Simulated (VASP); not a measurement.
# Sn (R-3m) in VASP: a series of runs

Runs on Sn. Level: PBEsol. Tasks: single point.

Program: VASP 6.6.1. These are calculated values, not measurements. Logs are shortened: lines on timing, memory, paths and dates and some standing lists are left out, and cuts for length are marked.

## 1. The cell of the first run

The structure is trigonal, space group R-3m (No. 166). The conventional cell has a = 4.013 Å, b = 4.013 Å, c = 12.449 Å, α = 90.00°, β = 90.00°, γ = 120.00°. Within 3.4 Å of Sn (site symmetry 3m) lie 4 Sn at 2.54 to 3.11 Å.

## 2. Single point, PBEsol

INCAR

```
SYSTEM = Sn
ALGO = Normal
EDIFF = 1E-6
ENCUT = 400
GGA = PS
GGA_COMPAT = .False.
ISIF = 2
ISMEAR = -1
LASPH = .True.
LCHARG = .False.
LREAL = .False.
LWAVE = .False.
NBANDS = 51
NELM = 120
PREC = Accurate
SIGMA = 0.05
```

KPOINTS

```
k-points
0
Gamma
  6 6 3
  0 0 0
```

POSCAR

```
Sn
1.0
    2.8377960000     -2.8377960000      0.0000000000
    0.0000000000      2.8377960000     -2.8377960000
    7.1874350000      7.1874350000      7.1874350000
Sn
6
Direct
    0.0000000000      0.0000000000      0.0000000000
    0.0000000000      0.0000000000      0.2500000000
    0.3333330000      0.6666670000      0.3333330000
    0.3333330000      0.6666670000      0.5833330000
    0.6666670000      0.3333330000      0.6666670000
    0.6666670000      0.3333330000      0.9166670000
```

Potentials or basis: VASP PAW PBE potentials, release 64 (Sn_d).

Run with:

```bash
$ cat potpaw_PBE.64/Sn_d/POTCAR > POTCAR
$ mpirun -np 1 vasp_std > vasp.out
```

OUTCAR:

```text
SYSTEM = Sn
   EDIFF = 1E-6
   ENCUT = 400
   GGA = PS
   ISIF = 2
   ISMEAR = -1
   LASPH = .True.
   LREAL = .False.
   NELM = 120
   PREC = Accurate

 ion  position               nearest neighbor table
   1  0.000  0.000  0.000-   6 2.54   6 2.54   6 2.54   2 3.11
   2  0.000  0.000  0.250-   3 2.54   3 2.54   3 2.54   1 3.11
   3  0.333  0.667  0.333-   2 2.54   2 2.54   2 2.54   4 3.11
   4  0.333  0.667  0.583-   5 2.54   5 2.54   5 2.54   3 3.11
   5  0.667  0.333  0.667-   4 2.54   4 2.54   4 2.54   6 3.11
   6  0.667  0.333  0.917-   1 2.54   1 2.54   1 2.54   5 3.11

  LATTYP: Found a hexagonal cell.
 ALAT       =     4.0132495904
 C/A-ratio  =     3.1019756722

  Lattice vectors:

 A1 = (   2.8377960000,  -2.8377960000,   0.0000000000)
 A2 = (   0.0000000000,   2.8377960000,  -2.8377960000)
 A3 = (   7.1874350000,   7.1874350000,   7.1874350000)

Analysis of symmetry for initial positions (statically):
=====================================================================
 Subroutine PRICEL returns following result:

  LATTYP: Found a trigonal (rhomboedric) cell.
 ALAT       =     4.7527275896
 COS(alpha) =     0.6434862009

  Lattice vectors:

 A1 = (   3.3417403249,   0.5039471627,   3.3417403249)
 A2 = (   3.3417403249,   3.3417431627,   0.5039443249)
 A3 = (   0.5039543502,   3.3417446746,   3.3417503502)

   3 primitive cells build up your supercell.

 Routine SETGRP: Setting up the symmetry group for a
 hexagonal supercell.

 Subroutine GETGRP returns: Found 12 space group operations
 (whereof  6 operations were pure point group operations)
 out of a pool of 24 trial point group operations.

The static configuration has the point symmetry C_3v.
 The point group associated with its full space group is D_3d.

Analysis of symmetry for dynamics (positions and initial velocities):
=====================================================================
 Subroutine PRICEL returns following result:

  LATTYP: Found a trigonal (rhomboedric) cell.
 ALAT       =     4.7527275896
 COS(alpha) =     0.6434862009

  Lattice vectors:

 A1 = (   3.3417403249,   0.5039471627,   3.3417403249)
 A2 = (   3.3417403249,   3.3417431627,   0.5039443249)
 A3 = (   0.5039543502,   3.3417446746,   3.3417503502)

   3 primitive cells build up your supercell.

 Routine SETGRP: Setting up the symmetry group for a
 hexagonal supercell.

 Subroutine GETGRP returns: Found 12 space group operations
 (whereof  6 operations were pure point group operations)
 out of a pool of 24 trial point group operations.

The dynamic configuration has the point symmetry C_3v.
 The point group associated with its full space group is D_3d.

 Subroutine INISYM returns: Found 12 space group operations
 (whereof  6 operations are pure point group operations),
 and found     3 'primitive' translations

----------------------------------------------------------------------------------------

                                     Primitive cell

  volume of cell :      57.8810

  direct lattice vectors                    reciprocal lattice vectors
     3.341740325  0.503947163  3.341740325     0.163839985 -0.188547220  0.163838928
     3.341740325  3.341743163  0.503944325     0.163839280  0.163839280 -0.188546867
     0.503954350  3.341744675  3.341750350    -0.188546867  0.163839280  0.163839280

  length of vectors
     4.752727590  4.752729284  4.752738459     0.298725273  0.298724858  0.298724858

  position of ions in fractional coordinates (direct lattice)
     0.000000000  0.000000000  0.000000000
     0.250000000  0.250000000  0.250000000

  ion indices of the primitive-cell ions
   primitive index   ion index
                 1           1
                 2           2

----------------------------------------------------------------------------------------

 KPOINTS: k-points

Automatic generation of k-mesh.
 Grid dimensions read from file:
 generate k-points for:    6    6    3

 Generating k-lattice:

  Cartesian coordinates                     Fractional coordinates (reciprocal lattice)
     0.039154016 -0.019577008 -0.019577008     0.166666667  0.000000000  0.000000000
     0.019577008  0.019577008 -0.039154016     0.000000000  0.166666667  0.000000000
     0.015459077  0.015459077  0.015459077     0.000000000  0.000000000  0.333333333

  Length of vectors
     0.047953681  0.047953681  0.026775907

  Shift w.r.t. Gamma in fractional coordinates (k-lattice)
     0.000000000  0.000000000  0.000000000

 Subroutine IBZKPT returns following result:
 ===========================================

 Found     17 irreducible k-points:

 Following reciprocal coordinates:
            Coordinates               Weight
  0.000000  0.000000  0.000000      1.000000
  0.166667  0.000000  0.000000      6.000000
  0.333333  0.000000  0.000000      6.000000
  0.500000  0.000000  0.000000      3.000000
  0.166667  0.166667  0.000000      6.000000
  0.333333  0.166667 -0.000000     12.000000
[... 9 lines left out ...]
 -0.166667  0.500000  0.333333     12.000000
  0.333333  0.333333  0.333333      4.000000
   k-points           NKPTS =     17   k-points in BZ     NKDIM =     17   number of bands    NBANDS=     51
   number of dos      NEDOS =    301   number of ions     NIONS =      6
   total plane-waves  NPLWV =  65856
   dimension x,y,z NGX =    28 NGY =   28 NGZ =   84
   dimension x,y,z NGXF=    56 NGYF=   56 NGZF=  168
   ions per type =               6
   NGX,Y,Z   is equivalent  to a cutoff of  11.60, 11.60, 11.22 a.u.
   NGXF,Y,Z  is equivalent  to a cutoff of  23.20, 23.20, 22.43 a.u.
 SYSTEM =  Sn
   PREC   = accura    normal or accurate (medium, high low for compatibility)
   ISTART =      0    job   : 0-new  1-cont  2-samecut
   ICHARG =      2    charge: 1-file 2-atom 10-const
   ISPIN  =      1    spin polarized calculation?
   LNONCOLLINEAR =      F non collinear calculations
   LSORBIT =      F    spin-orbit coupling
   LASPH  =      T    aspherical Exc in radial PAW
   ENCUT  =  400.0 eV  29.40 Ry    5.42 a.u.   6.54  6.54 20.30*2*pi/ulx,y,z
   NELM   =    120;   NELMIN=  2; NELMDL= -5     # of ELM steps
   EDIFF  = 0.1E-05   stopping-criterion for ELM
   LREAL  =      F    real-space projection
   EDIFFG = 0.1E-04   stopping-criterion for IOM
   NSW    =      0    number of steps for IOM
   IBRION =     -1    ionic relax: 0-MD 1-quasi-New 2-CG
   NFREE  =      0    steps in history (QN), initial steepest desc. (CG)
   ISIF   =      2    stress and relaxation
   ISYM   =      2    0-nonsym 1-usesym 2-fastsym
   POTIM  = 0.5000    time-step for ionic-motion
   TEBEG  =    0.0;   TEEND  =   0.0 temperature during run
   PSTRESS=    0.0 pullay stress
   NELECT =      84.0000    total number of electrons
   NUPDOWN=      -1.0000    fix difference up-down
   EMIN   =  10.00;   EMAX   =-10.00  energy-range for DOS
   EFERMI =   0.00;   METHOD = LEGACY
   ISMEAR =    -1;   SIGMA  =   0.05  broadening in eV -4-tet -1-fermi 0-gaus
   EFERMI_NEDOS =   21; number of points for ismear=-14 and -15
   IALGO  =     38    algorithm
   IMIX   =      4    mixing-type and parameters
     AMIX     =   0.40;   BMIX     =  1.00
     AMIX_MAG =   1.60;   BMIX_MAG =  1.00
  volume/ion in A,a.u.               =      28.94       195.30
  Fermi-wavevector in a.u.,A,eV,Ry     =   1.285135  2.428553 22.471001  1.651572
  Thomas-Fermi vector in A             =   2.417287
   LORBIT       =      0    0 simple, 1 ext, 2 COOP (PROOUT), +10 PAW based schemes
   GGA     = PS    functional components
   LHFCALC =     F    Hartree Fock is set to
   AEXX    =    0.0000 exact exchange contribution
   IVDW    =     0    specifies the selected vdW correction
   LEPSILON=     F    determine dielectric tensor
   LRPA    =     F    only Hartree local field effects (RPA)
 non-spin polarized calculation
  energy-cutoff  :      400.00
  volume of cell :      173.64
 maximum number of plane-waves:      3184
 NGX is ok and might be reduce to    28
   NGX = 13   NGY = 13   NGZ = 41

 number of electron      83.9999952 magnetization

 Free energy of the ion-electron system (eV)
  ---------------------------------------------------
  ext. energy  EPLUGINS =         0.00000000
  ---------------------------------------------------
  free energy    TOTEN  =       -21.46799785 eV

  energy without entropy =      -21.44691986  energy(sigma->0) =      -21.45745885

 E-fermi :   7.1850     XC(G=0):  -9.8103

 val. band max:        7.1653878871   @ k =   0.5000   0.0000   0.3333
 cond. band min:       7.1983946748   @ k =   0.0000   0.1667   0.3333
 fundamental gap:      0.0330067877
 Fermi energy:         7.1849968915

 k-point     1 :       0.0000    0.0000    0.0000
  band No.  band energies     occupation
      1     -14.9692      2.00000
      2     -14.9691      2.00000
      3     -14.9689      2.00000
      4     -14.9689      2.00000
      5     -14.9565      2.00000
      6     -14.9565      2.00000
[... 43 lines left out ...]
     50      11.3479      0.00000
     51      11.3480      0.00000

 k-point     2 :       0.1667    0.0000    0.0000
  band No.  band energies     occupation
      1     -14.9728      2.00000
      2     -14.9717      2.00000
      3     -14.9607      2.00000
      4     -14.9488      2.00000
      5     -14.9479      2.00000
      6     -14.9326      2.00000
[... 43 lines left out ...]
     50      12.0329      0.00000
     51      12.0843      0.00000

 k-point     3 :       0.3333    0.0000    0.0000
  band No.  band energies     occupation
      1     -14.9716      2.00000
      2     -14.9687      2.00000
      3     -14.9610      2.00000
      4     -14.8765      2.00000
      5     -14.8717      2.00000
      6     -14.8525      2.00000
[... 43 lines left out ...]
     50      12.2971      0.00000
     51      12.4570      0.00000
[... 649 lines left out ...]
 k-point    16 :      -0.1667    0.5000    0.3333
  band No.  band energies     occupation
      1     -14.9866      2.00000
      2     -14.9850      2.00000
      3     -14.9794      2.00000
      4     -14.8032      2.00000
      5     -14.7793      2.00000
      6     -14.7680      2.00000
[... 43 lines left out ...]
     50      11.5090      0.00000
     51      11.6016      0.00000

 k-point    17 :       0.3333    0.3333    0.3333
  band No.  band energies     occupation
      1     -14.9962      2.00000
      2     -14.9962      2.00000
      3     -14.9958      2.00000
      4     -14.7290      2.00000
      5     -14.7288      2.00000
      6     -14.7288      2.00000
[... 43 lines left out ...]
     50      13.6873      0.00000
     51      13.6873      0.00000

------------------------ aborting loop because EDIFF is reached ----------------------------------------

  FORCE on cell =-STRESS in cart. coord.  units (eV):
  Direction    XX          YY          ZZ          XY          YZ          ZX
  --------------------------------------------------------------------------------------
  -------------------------------------------------------------------------------------
  Total       19.4026370     19.4026370     19.4026370     -8.8062875     -8.8062875     -8.8062875
  in kB      179.0250531    179.0250531    179.0250531    -81.2542180    -81.2542180    -81.2542180
  external PRESSURE =     179.0250531 kB  Pullay stress =       0.0000000 kB

 VOLUME and BASIS-vectors are now :
 -----------------------------------------------------------------------------
  energy-cutoff  :      400.00
  volume of cell :      173.64
      direct lattice vectors                 reciprocal lattice vectors
     2.837796000 -2.837796000  0.000000000     0.234924098 -0.117462049 -0.117462049
     0.000000000  2.837796000 -2.837796000     0.117462049  0.117462049 -0.234924098
     7.187435000  7.187435000  7.187435000     0.046377231  0.046377231  0.046377231

 POSITION                                       TOTAL-FORCE (eV/Angst)
 -----------------------------------------------------------------------------------
      0.00000      0.00000      0.00000         1.686814      1.686814      1.686814
      1.79686      1.79686      1.79686        -1.686814     -1.686814     -1.686814
      3.34174      3.34174      0.50394         1.686814      1.686814      1.686814
      5.13860      5.13860      2.30080        -1.686814     -1.686814     -1.686814
      6.68349      3.84569      3.84569         1.686814      1.686814      1.686814
      8.48035      5.64255      5.64255        -1.686814     -1.686814     -1.686814
 -----------------------------------------------------------------------------------
    total drift:                                0.000000      0.000000      0.000000

  FREE ENERGIE OF THE ION-ELECTRON SYSTEM (eV)
  ---------------------------------------------------
  free  energy   TOTEN  =       -21.4679978489 eV

  energy  without entropy=      -21.4469198552  energy(sigma->0) =      -21.45745885
```

It took 1.9 min on 1 thread of Intel Xeon 8481C, shared host; peak memory 0.26 GiB.

What came out:

| Item | Value |
| --- | --- |
| Free energy | -21.4680 eV |
| Pressure | 17.9 GPa |
| Largest force | 2.922 eV/Å |
| Band gap on the k mesh | zero (bands 42 and 43 overlap by 1.13 eV) |

Forces on the atoms (eV/Å):
```
Sn   1.687  1.687  1.687
Sn  -1.687 -1.687 -1.687
Sn   1.687  1.687  1.687
Sn  -1.687 -1.687 -1.687
Sn   1.687  1.687  1.687
Sn  -1.687 -1.687 -1.687
```

Levels at points of the mesh, in eV from the Fermi level:
```
           k point  band 40  band 41  band 42  band 43  band 44  band 45
(0.00, 0.00, 0.00)     0.21     0.21     0.77     0.77     2.74     2.74
(0.50, 0.00, 0.00)    -2.08    -1.56    -1.56     0.04     1.21     1.21
```

Caveat: the cell stands under pressure; the PAW data sets were made with another functional, which shifts forces and pressure a little; spin-orbit coupling is left out, which moves the levels of the heavy elements.

## 3. Single point, PBEsol

This run uses another cell than the first one, of 31.90 Å³/atom.

INCAR

```
ALGO = Normal
EDIFF = 1E-6
ENCUT = 400
GGA = PS
GGA_COMPAT = F
ISIF = 2
ISMEAR = -1
LASPH = T
LCHARG = F
LREAL = F
LWAVE = F
NBANDS = 51
NELM = 120
PREC = Accurate
SIGMA = 0.05
```

KPOINTS

```
k-points
0
Gamma
  6 6 3
```

POSCAR

```
Sn
1.0
    2.8377960000     -2.8377960000      0.0000000000
    0.0000000000      2.8377960000     -2.8377960000
    7.9231466682      7.9231466682      7.9231466682
Sn
6
Direct
    0.0000000000      0.0000000000      0.0200420000
    0.0000000000      0.0000000000      0.2299580000
    0.3333330000      0.6666670000      0.3533750000
    0.3333330000      0.6666670000      0.5632910000
    0.6666670000      0.3333330000      0.6867090000
    0.6666670000      0.3333330000      0.8966250000
```

Potentials or basis: VASP PAW PBE potentials, release 64 (Sn_d).

Run with:

```bash
$ cat potpaw_PBE.64/Sn_d/POTCAR > POTCAR
$ mpirun -np 1 vasp_std > vasp.out
```

Run time: 1.7 min. Hardware: 1 thread of Intel Xeon 8481C, shared host; peak memory 0.28 GiB.

Results (log left out):

| Quantity | Value |
| --- | --- |
| Free energy | -23.6711 eV |
| Pressure | 1.3 GPa |
| Largest force | 0.021 eV/Å |
| Band gap on the k mesh | zero (bands 42 and 43 overlap by 2.74 eV) |

Forces in eV/Å, atoms in the order of the input:
```
Sn  -0.012 -0.012 -0.012
Sn   0.012  0.012  0.012
Sn  -0.012 -0.012 -0.012
Sn   0.012  0.012  0.012
Sn  -0.012 -0.012 -0.012
Sn   0.012  0.012  0.012
```

Stress tensor (GPa, compression positive):
```
 1.27 -0.67 -0.67
-0.67  1.27 -0.67
-0.67 -0.67  1.27
```

Levels at points of the mesh, in eV from the Fermi level:
| k point | band 38 | band 39 | band 40 | band 41 | band 42 | band 43 | band 44 | band 45 | band 46 | band 47 |
| --- | --- | --- | --- | --- | --- | --- | --- | --- | --- | --- |
| (0.00, 0.00, 0.00) | 1.25 | 1.25 | 1.25 | 1.25 | 2.11 | 2.11 | 2.77 | 2.77 | 3.35 | 3.35 |
| (0.50, 0.00, 0.00) | -3.25 | -3.20 | -0.91 | -0.85 | -0.20 | -0.20 | 0.22 | 0.22 | 2.16 | 2.16 |

Caveat: the PAW data sets were made with another functional, which shifts forces and pressure a little; spin-orbit coupling is left out, which moves the levels of the heavy elements.

The gap in the log of VASP goes by the Fermi energy; the results here count the filled bands.